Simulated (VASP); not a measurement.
**N2: single point with PBEsol**

Molecule: N2, in a box.

```
N
1.0
     9.00000    0.00000    0.00000
     0.00000    9.50000    0.00000
     0.00000    0.00000   10.00000
N
2
Direct
  0.50000 0.50000 0.44500
  0.50000 0.50000 0.55500
```

- Program: VASP 6.6.1
- Task: single point
- Functional: PBEsol
- Potentials or basis: VASP PAW PBE potentials, release 64 (N)
- Cutoff: 520 eV
- k mesh: 1 × 1 × 1
- Occupations: methfessel-paxton, width 0.02 eV
- Spin: no spin polarisation
- Dipole correction: no
- Further INCAR settings: ALGO = Normal; EDIFF = 1e-06; NBANDS = 12; NELMDL = -8

| Quantity | Value |
| --- | --- |
| Largest force | 1.880 eV/Å |
| Gap between the frontier levels | 8.19 eV |

Forces in eV/Å, atoms in the order of the input:
```
N    0.000  0.000 -1.880
N    0.000  0.000  1.880
```

Levels at points of the mesh, in eV from the valence-band top:
```csv
k point,band 2,band 3,band 4,band 5,band 6,band 7,band 8,band 9
"(0.00, 0.00, 0.00)",-3.20,-1.51,-1.51,0.00,8.19,8.19,9.83,11.22
```

Run time: 2.7 min on 1 thread of Intel Xeon 8259CL, on a shared host, peak memory 0.75 GiB.

Caveat: the standard files for N, O and F lose accuracy on very short bonds; the PAW data sets were made with another functional, which shifts forces and pressure a little.
